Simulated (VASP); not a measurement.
# Al5Ni (Cmmm) in VASP: relaxation of cell and atoms with PBE

Aim: the relaxation of cell and atoms of Al5Ni with PBE.

Program: VASP 6.6.1. These are calculated values, not measurements. Logs are shortened: lines on timing, memory, paths and dates and some standing lists are left out, and cuts for length are marked.

## 1. The cell of the first run

It takes space group Cmmm (No. 65, orthorhombic). Conventional cell: a = 4.364 Å, b = 9.257 Å, c = 4.364 Å, α = 90.00°, β = 90.00°, γ = 90.00°. Al (site symmetry m2m) has 12 Al at 2.67 to 3.09 Å and 2 Ni at 2.67 Å within 3.5 Å. Within 3.5 Å of Al (site symmetry m2m) lie 11 Al at 2.67 to 3.09 Å and 3 Ni at 2.67 to 3.09 Å. Within 3.5 Å of Al (site symmetry mmm) lie 10 Al at 2.67 to 3.09 Å and 4 Ni at 3.09 Å. Ni (site symmetry mmm) has 14 Al at 2.67 to 3.09 Å within 3.5 Å.

## 2. Relaxation of cell and atoms, PBE, collinear spin, ferromagnetic start

The input, INCAR:

```
  PREC = Accurate
  ENCUT = 600
  EDIFF = 1E-6
  ISMEAR = 0
  SIGMA = 0.1
  LREAL = F
  LASPH = T
  NELM = 150
  ALGO = Fast
  ISIF = 3
  LWAVE = F
  LCHARG = F
  ISPIN = 2
  MAGMOM = 0 0 0 0 0 2
  LORBIT = 11
  LMAXMIX = 4
  GGA = PE
  IBRION = 2
  NSW = 90
  EDIFFG = -0.04
```

The input, KPOINTS:

```
Automatic mesh
0
Gamma
  4 4 4
```

The input, POSCAR:

```
Al5Ni
1.0
    2.1819852500     -4.6286897000      0.0000000000
    2.1819852500      4.6286897000      0.0000000000
    0.0000000000      0.0000000000      4.3639705000
Al Ni
5 1
Direct
    0.8333333300      0.1666666700      0.0000000000
    0.1666666700      0.8333333300      0.0000000000
    0.3333333300      0.6666666700      0.5000000000
    0.5000000000      0.5000000000      0.0000000000
    0.6666666700      0.3333333300      0.5000000000
    0.0000000000      0.0000000000      0.5000000000
```

Potentials or basis: VASP PAW PBE potentials, release 64 (Al, Ni).

Run with:

```sh
> cat potpaw_PBE.64/Al/POTCAR potpaw_PBE.64/Ni/POTCAR > POTCAR
> mpirun -np 1 vasp_std > vasp.out
```

OUTCAR:

```text
PREC = Accurate
   ENCUT = 600
   EDIFF = 1E-6
   ISMEAR = 0
   LREAL = F
   LASPH = T
   NELM = 150
   ISIF = 3
   ISPIN = 2
   LORBIT = 11
   GGA = PE
   IBRION = 2
   NSW = 90
   EDIFFG = -0.04

 ion  position               nearest neighbor table
   1  0.833  0.167  0.000-   2 2.67   5 2.67   5 2.67   2 2.67   4 2.67   6 2.67   4 2.67   6 2.67
                             4 3.09   3 3.09   3 3.09   3 3.09   3 3.09   2 3.09
   2  0.167  0.833  0.000-   1 2.67   3 2.67   3 2.67   1 2.67   4 2.67   6 2.67   6 2.67   4 2.67
                             4 3.09   5 3.09   5 3.09   5 3.09   5 3.09   1 3.09
   3  0.333  0.667  0.500-   5 2.67   2 2.67   2 2.67   5 2.67   6 2.67   4 2.67   6 2.67   4 2.67
                             6 3.09   1 3.09   1 3.09   1 3.09   1 3.09   5 3.09
   4  0.500  0.500  0.000-   2 2.67   1 2.67   3 2.67   5 2.67   3 2.67   5 2.67   2 2.67   1 2.67
                             1 3.09   2 3.09   6 3.09   6 3.09   6 3.09   6 3.09
   5  0.667  0.333  0.500-   3 2.67   1 2.67   1 2.67   3 2.67   6 2.67   4 2.67   4 2.67   6 2.67
                             6 3.09   2 3.09   2 3.09   2 3.09   2 3.09   3 3.09
   6  0.000  0.000  0.500-   5 2.67   3 2.67   1 2.67   2 2.67   1 2.67   2 2.67   5 2.67   3 2.67
                             3 3.09   5 3.09   4 3.09   4 3.09   4 3.09   4 3.09

  LATTYP: Found a base centered orthorhombic cell.
 ALAT       =     4.3639705000
 B/A-ratio  =     2.1213203435
 C/A-ratio  =     1.0000000000

  Lattice vectors:

 A1 = (   2.1819852500,  -4.6286897000,   0.0000000000)
 A2 = (   2.1819852500,   4.6286897000,   0.0000000000)
 A3 = (   0.0000000000,   0.0000000000,   4.3639705000)

Analysis of symmetry for initial positions (statically):
=====================================================================
 Subroutine PRICEL returns:
 Original cell was already a primitive cell.

 Routine SETGRP: Setting up the symmetry group for a
 base centered orthorhombic supercell.

 Subroutine GETGRP returns: Found  8 space group operations
 (whereof  8 operations were pure point group operations)
 out of a pool of  8 trial point group operations.

The static configuration has the point symmetry D_2h.

Analysis of symmetry for dynamics (positions and initial velocities):
=====================================================================
 Subroutine PRICEL returns:
 Original cell was already a primitive cell.

 Routine SETGRP: Setting up the symmetry group for a
 base centered orthorhombic supercell.

 Subroutine GETGRP returns: Found  8 space group operations
 (whereof  8 operations were pure point group operations)
 out of a pool of  8 trial point group operations.

The dynamic configuration has the point symmetry D_2h.

Analysis of structural, dynamic, and magnetic symmetry:
=====================================================================
 Subroutine PRICEL returns:
 Original cell was already a primitive cell.

 Routine SETGRP: Setting up the symmetry group for a
 base centered orthorhombic supercell.

 Subroutine GETGRP returns: Found  8 space group operations
 (whereof  8 operations were pure point group operations)
 out of a pool of  8 trial point group operations.

The overall configuration has the point symmetry D_2h.

 Subroutine INISYM returns: Found  8 space group operations
 (whereof  8 operations are pure point group operations),
 and found     1 'primitive' translations

----------------------------------------------------------------------------------------

                                     Primitive cell

  volume of cell :      88.1499

  direct lattice vectors                    reciprocal lattice vectors
     2.181985250 -4.628689700  0.000000000     0.229149120 -0.108021931  0.000000000
     2.181985250  4.628689700  0.000000000     0.229149120  0.108021931  0.000000000
     0.000000000  0.000000000  4.363970500     0.000000000  0.000000000  0.229149120

  length of vectors
     5.117209002  5.117209002  4.363970500     0.253333884  0.253333884  0.229149120

  position of ions in fractional coordinates (direct lattice)
     0.833333330  0.166666670  0.000000000
     0.166666670  0.833333330  0.000000000
     0.333333330  0.666666670  0.500000000
     0.500000000  0.500000000  0.000000000
     0.666666670  0.333333330  0.500000000
     0.000000000  0.000000000  0.500000000

  ion indices of the primitive-cell ions
   primitive index   ion index
                 1           1
                 2           2
                 3           3
                 4           4
                 5           5
                 6           6

----------------------------------------------------------------------------------------

 KPOINTS: Automatic mesh

Automatic generation of k-mesh.
 Grid dimensions read from file:
 generate k-points for:    4    4    4

 Generating k-lattice:

  Cartesian coordinates                     Fractional coordinates (reciprocal lattice)
     0.057287280 -0.027005483  0.000000000     0.250000000  0.000000000  0.000000000
     0.057287280  0.027005483  0.000000000     0.000000000  0.250000000  0.000000000
     0.000000000  0.000000000  0.057287280     0.000000000  0.000000000  0.250000000

  Length of vectors
     0.063333471  0.063333471  0.057287280

  Shift w.r.t. Gamma in fractional coordinates (k-lattice)
     0.000000000  0.000000000  0.000000000

 Subroutine IBZKPT returns following result:
 ===========================================

 Found     21 irreducible k-points:

 Following reciprocal coordinates:
            Coordinates               Weight
  0.000000  0.000000  0.000000      1.000000
  0.250000 -0.000000  0.000000      4.000000
  0.500000 -0.000000  0.000000      2.000000
  0.250000  0.250000  0.000000      2.000000
  0.500000  0.250000  0.000000      4.000000
 -0.250000  0.250000  0.000000      2.000000
[... 13 lines left out ...]
 -0.250000  0.250000  0.500000      2.000000
  0.500000  0.500000  0.500000      1.000000
   k-points           NKPTS =     21   k-points in BZ     NKDIM =     21   number of bands    NBANDS=     17
   number of dos      NEDOS =    301   number of ions     NIONS =      6
   total plane-waves  NPLWV =  63504
   dimension x,y,z NGX =    42 NGY =   42 NGZ =   36
   dimension x,y,z NGXF=    84 NGYF=   84 NGZF=   72
   ions per type =               5   1
   NGX,Y,Z   is equivalent  to a cutoff of  13.64, 13.64, 13.71 a.u.
   NGXF,Y,Z  is equivalent  to a cutoff of  27.29, 27.29, 27.43 a.u.
 SYSTEM =  unknown system
   PREC   = accura    normal or accurate (medium, high low for compatibility)
   ISTART =      0    job   : 0-new  1-cont  2-samecut
   ICHARG =      2    charge: 1-file 2-atom 10-const
   ISPIN  =      2    spin polarized calculation?
   LNONCOLLINEAR =      F non collinear calculations
   LSORBIT =      F    spin-orbit coupling
   LASPH  =      T    aspherical Exc in radial PAW
   ENCUT  =  600.0 eV  44.10 Ry    6.64 a.u.  10.22 10.22  8.72*2*pi/ulx,y,z
   NELM   =    150;   NELMIN=  2; NELMDL= -5     # of ELM steps
   EDIFF  = 0.1E-05   stopping-criterion for ELM
   LREAL  =      F    real-space projection
   EDIFFG = -.4E-01   stopping-criterion for IOM
   NSW    =     90    number of steps for IOM
   IBRION =      2    ionic relax: 0-MD 1-quasi-New 2-CG
   NFREE  =      1    steps in history (QN), initial steepest desc. (CG)
   ISIF   =      3    stress and relaxation
   ISYM   =      2    0-nonsym 1-usesym 2-fastsym
   POTIM  = 0.5000    time-step for ionic-motion
   TEBEG  =    0.0;   TEEND  =   0.0 temperature during run
   PSTRESS=    0.0 pullay stress
   NELECT =      25.0000    total number of electrons
   NUPDOWN=      -1.0000    fix difference up-down
   EMIN   =  10.00;   EMAX   =-10.00  energy-range for DOS
   EFERMI =   0.00;   METHOD = LEGACY
   ISMEAR =     0;   SIGMA  =   0.10  broadening in eV -4-tet -1-fermi 0-gaus
   EFERMI_NEDOS =   21; number of points for ismear=-14 and -15
   IALGO  =     68    algorithm
   IMIX   =      4    mixing-type and parameters
     AMIX     =   0.40;   BMIX     =  1.00
     AMIX_MAG =   1.60;   BMIX_MAG =  1.00
  volume/ion in A,a.u.               =      14.69        99.14
  Fermi-wavevector in a.u.,A,eV,Ry     =   1.075592  2.032574 15.740558  1.156898
  Thomas-Fermi vector in A             =   2.211453
   LORBIT       =     11    0 simple, 1 ext, 2 COOP (PROOUT), +10 PAW based schemes
   GGA     = PE    functional components
   LHFCALC =     F    Hartree Fock is set to
   AEXX    =    0.0000 exact exchange contribution
   IVDW    =     0    specifies the selected vdW correction
   LEPSILON=     F    determine dielectric tensor
   LRPA    =     F    only Hartree local field effects (RPA)
 conjugate gradient relaxation of ions
 spin polarized calculation
 RMM-DIIS sequential band-by-band and
 Gauss-broadening in eV      SIGMA  =   0.10
  energy-cutoff  :      600.00
  volume of cell :       88.15
 maximum number of plane-waves:      2966
 NGX is ok and might be reduce to    42

--------------------------------------- Ionic step        1  -------------------------------------------

 number of electron      25.0000000 magnetization      -0.0131202

 number of electron      25.0000000 magnetization       0.3269343

 Free energy of the ion-electron system (eV)
  ---------------------------------------------------
  ext. energy  EPLUGINS =         0.00000000
  ---------------------------------------------------
  free energy    TOTEN  =       -23.67420345 eV

  energy without entropy =      -23.66200034  energy(sigma->0) =      -23.66810190

------------------------ aborting loop because EDIFF is reached ----------------------------------------

  FORCE on cell =-STRESS in cart. coord.  units (eV):
  Direction    XX          YY          ZZ          XY          YZ          ZX
  --------------------------------------------------------------------------------------
  -------------------------------------------------------------------------------------
  Total        1.2438476      5.7303905      1.0931791      0.0000000      0.0000000      0.0000000
  in kB       22.6076846    104.1533207     19.8691936      0.0000000      0.0000000      0.0000000
  external PRESSURE =      48.8767330 kB  Pullay stress =       0.0000000 kB
[... 103 lines left out ...]
  FREE ENERGIE OF THE ION-ELECTRON SYSTEM (eV)
  ---------------------------------------------------
  free  energy   TOTEN  =       -24.4724756923 eV

  energy  without entropy=      -24.4651687232  energy(sigma->0) =      -24.46882221

[... ionic steps 4 to 8 ...]

--------------------------------------- Ionic step        9  -------------------------------------------

 number of electron      25.0000004 magnetization      -0.0000019

 number of electron      25.0000004 magnetization       0.0000012
[... 81 lines left out ...]
 number of electron      25.0000005 magnetization      -0.0000012

 number of electron      25.0000005 magnetization       0.0000050

 Free energy of the ion-electron system (eV)
  ---------------------------------------------------
  ext. energy  EPLUGINS =         0.00000000
  ---------------------------------------------------
  free energy    TOTEN  =       -24.60714060 eV

  energy without entropy =      -24.60164132  energy(sigma->0) =      -24.60439096

 E-fermi :   8.3800     XC(G=0): -10.6727

 val. band max:        8.3730320638   @ k =   0.2500   0.2500   0.0000
 cond. band min:       8.4920619842   @ k =   0.5000  -0.0000   0.0000
 fundamental gap:      0.1190299204
 Fermi energy:         8.3799660494

 spin component 1

 k-point     1 :       0.0000    0.0000    0.0000
  band No.  band energies     occupation
      1      -2.7003      1.00000
      2       2.9007      1.00000
      3       3.0728      1.00000
      4       4.6355      1.00000
      5       4.7484      1.00000
      6       5.3207      1.00000
[... 396 lines left out ...]
      3       0.8638      1.00000
      4       1.2396      1.00000
      5       5.4266      1.00000
      6       6.0406      1.00000
[... 9 lines left out ...]
     16      11.6125      0.00000
     17      12.4151      0.00000
 Fermi energy:         8.3799660494

 spin component 2

 k-point     1 :       0.0000    0.0000    0.0000
  band No.  band energies     occupation
      1      -2.7003      1.00000
      2       2.9007      1.00000
      3       3.0728      1.00000
      4       4.6355      1.00000
      5       4.7484      1.00000
      6       5.3207      1.00000
[... 442 lines left out ...]
  FREE ENERGIE OF THE ION-ELECTRON SYSTEM (eV)
  ---------------------------------------------------
  free  energy   TOTEN  =       -24.6071406032 eV

  energy  without entropy=      -24.6016413208  energy(sigma->0) =      -24.60439096

 reached required accuracy - stopping structural energy minimisation

 total charge

# of ion       s       p       d       tot
------------------------------------------
    1        0.427   0.344   0.000   0.771
    2        0.427   0.344   0.000   0.771
    3        0.428   0.342   0.000   0.770
    4        0.437   0.366   0.000   0.804
    5        0.428   0.342   0.000   0.770
    6        0.449   0.378   8.410   9.238
--------------------------------------------------
tot          2.596   2.117   8.410  13.124

 magnetization (x)

# of ion       s       p       d       tot
------------------------------------------
    1        0.000   0.000   0.000   0.000
    2        0.000   0.000   0.000   0.000
    3       -0.000  -0.000   0.000  -0.000
    4       -0.000  -0.000   0.000  -0.000
    5       -0.000  -0.000   0.000  -0.000
    6        0.000  -0.000   0.000   0.000
--------------------------------------------------
tot          0.000  -0.000   0.000   0.000
```

Wall time 12 min (1 thread of Intel Xeon Platinum 8375C at 2.90GHz (Ice Lake), shared host); peak memory 0.32 GiB.

What came out:

- Free energy: -24.6071 eV
- Relaxed volume: 15.11 Å³/atom
- Relaxed cell: a = 5.429 Å, b = 5.429 Å, c = 4.292 Å, α = 90.00°, β = 90.00°, γ = 134.21°
- Space group after relaxing (to 0.1 Å): Cmmm (No. 65)
- Energy gained by relaxing: 155.5 meV/atom
- Ionic steps: 11
- Pressure after relaxing: 0.0 GPa
- Largest force after relaxing: 0.033 eV/Å
- Net moment: 0.00 μB per cell
- Valence electrons inside the program's atomic spheres: Al 0.77, 0.80 (each value once); Ni 9.24

Forces in eV/Å, atoms in the order of the input:
```
Al   0.000 -0.008  0.000
Al   0.000  0.008  0.000
Al   0.000 -0.033  0.000
Al   0.000  0.000  0.000
Al   0.000  0.033  0.000
Ni   0.000  0.000  0.000
```

Stress tensor (GPa, compression positive):
```
-0.16  0.00  0.00
 0.00  0.15  0.00
 0.00  0.00  0.15
```

The path:
| step | energy change (eV) | largest force (eV/Å) | pressure (GPa) | volume (Å³) |
| --- | --- | --- | --- | --- |
| 1 | 0.0000 | 0.7061 | 4.89 | 88.15 |
| 2 | -0.7691 | 0.4209 | -2.96 | 93.95 |
| 3 | -0.7983 | 0.4038 | -2.88 | 93.98 |
| 4 | -0.9099 | 0.1087 | -1.71 | 92.55 |
| 5 | -0.9223 | 0.1574 | -1.18 | 91.97 |
| 6 | -0.9228 | 0.1860 | -1.11 | 91.84 |
| 7 | -0.9299 | 0.1169 | 0.35 | 90.34 |
| 8 | -0.9300 | 0.1228 | 0.26 | 90.46 |
| 9 | -0.9321 | 0.0637 | 0.24 | 90.55 |
| 10 | -0.9327 | 0.0474 | -0.09 | 90.73 |
| 11 | -0.9329 | 0.0330 | 0.04 | 90.67 |

Final structure:
```
Al Ni
1.0
     2.11191   -5.00102    0.00000
     2.11191    5.00102    0.00000
     0.00000    0.00000    4.29218
Al Ni
5 1
Direct
  0.83795 0.16205 0.00000
  0.16205 0.83795 0.00000
  0.34168 0.65832 0.50000
  0.50000 0.50000 0.00000
  0.65832 0.34168 0.50000
  0.00000 0.00000 0.50000
```

Caveat: the k points lie up to 0.40 Å⁻¹ apart in the final cell; the moments typed at the start vanished in this run.
